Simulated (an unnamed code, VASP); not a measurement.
## Ge3Te2O in VASP and in the unnamed code

```xyz
6
Lattice="3.2966 0.0000 0.0000 0.0000 3.2966 0.0000 0.0000 0.0000 11.9045" Properties=species:S:1:pos:R:3 pbc="T T T"
Ge    1.6483    0.0000    5.0991
Ge    0.0000    1.6483    6.8054
Ge    0.0000    0.0000    0.0000
Te    1.6483    0.0000    8.7564
Te    0.0000    1.6483    3.1481
O     1.6483    1.6483    0.0000
```

Change from the starting cell: species swapped into the Zr2Sb3Pd type (P-4m2, No. 115).

Alike in both runs: functional PBE; k mesh 10 × 10 × 4; occupations gaussian, width 0.1 eV; no spin polarisation.

The unnamed code relaxed the structure, and its values are those at the end. VASP's run is a single point on that final structure, the one shown.

```csv
,VASP,unnamed code
version,VASP 6.6.1,unnamed code
potentials or method,"VASP PAW PBE potentials, release 64 (Ge_d, Te, O)","scalar-relativistic, plane waves, PAW"
plane-wave cutoff (eV),520,420
valence electrons in the cell,60,80
```

|  | VASP | unnamed code | unnamed code less VASP |
| --- | --- | --- | --- |
| gap on the k mesh at the Fermi level (eV) | none | none | - |
| pressure (GPa) | 0.0 | 0.0 | +0.02 |

A gap of «none» marks a metal or a gap that the smearing closes. VASP's potentials hold 60 valence electrons a cell and the unnamed code's 80, so a difference there can come from the potentials and not from the codes.

Spin-orbit coupling is off throughout.

How long it took:

- unnamed code: 13 min of wall time on 1 thread of an Arm Neoverse V2, started by `dft run input.yaml --threads 1 --pin off --max-ram 2560MiB --backend cpu --events-out ev --progress --plain --runs-dir out`.

Each time is that of a single run on a shared host, so it is rough. The unnamed code's time covers its whole relaxation, of 21 steps. The unnamed code was a development build.
